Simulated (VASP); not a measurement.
Here is a VASP 6.6.1 calculation.

INCAR

```
SYSTEM = Hf5S3
PREC     = Accurate       ! precision mode
ENCUT    = 500            ! plane-wave cutoff, eV
EDIFF    = 1E-6           ! SCF threshold, eV
ISMEAR   = 0              ! smearing method
SIGMA    = 0.2            ! smearing width, eV
LREAL    = .FALSE.        ! projectors in reciprocal space
LASPH    = .TRUE.         ! aspherical terms in the spheres
NELM     = 120            ! most SCF steps
ALGO     = Normal         ! electronic algorithm
ISIF     = 2              ! what is computed and relaxed
LWAVE    = .FALSE.        ! write WAVECAR
LCHARG   = .FALSE.        ! write CHGCAR
GGA      = PE             ! functional
NBANDS   = 44             ! bands
GGA_COMPAT= .FALSE.
```

KPOINTS

```
regular mesh
0
G
  3 3 3
  0 0 0
```

The input POSCAR:

```
Hf5S3
1.0
    8.1669703978     -0.0000000037      0.0000000000
   -4.0834851957      7.0728038383      0.0000000000
    0.0000000000      0.0000000000      4.8857894295
Hf S
5 3
Direct
    0.3333333333      0.6666666667      0.0000000000
    0.6666666667      0.3333333333      0.0000000000
    0.5000000000      0.0000000000      0.5000000000
    0.0000000000      0.5000000000      0.5000000000
    0.5000000000      0.5000000000      0.5000000000
    0.5000000000      0.0000000000      0.0000000000
    0.0000000000      0.5000000000      0.0000000000
    0.5000000000      0.5000000000      0.0000000000
```

Potentials or basis: VASP PAW PBE potentials, release 64 (Hf_pv, S).

Command:

```bash
$ cat potpaw_PBE.64/Hf_pv/POTCAR potpaw_PBE.64/S/POTCAR > POTCAR
$ mpirun -np 1 vasp_std > vasp.out
```

(1) Predict the band gap on the k mesh.

(2) What does it give for the pressure?

Results:

(1) zero (bands 34 and 35 overlap by 0.55 eV).

(2) -0.2 GPa.

Caveat: the k points lie up to 0.43 Å⁻¹ apart, too coarse for converged energies and pressures of a metal; spin-orbit coupling is left out, which moves the levels of the heavy elements.

Cost: the PBE single point behind this (8 atoms in its input) needed 3 min (wall time) on one MPI rank of Intel Xeon 8259CL. The host was shared with other jobs.
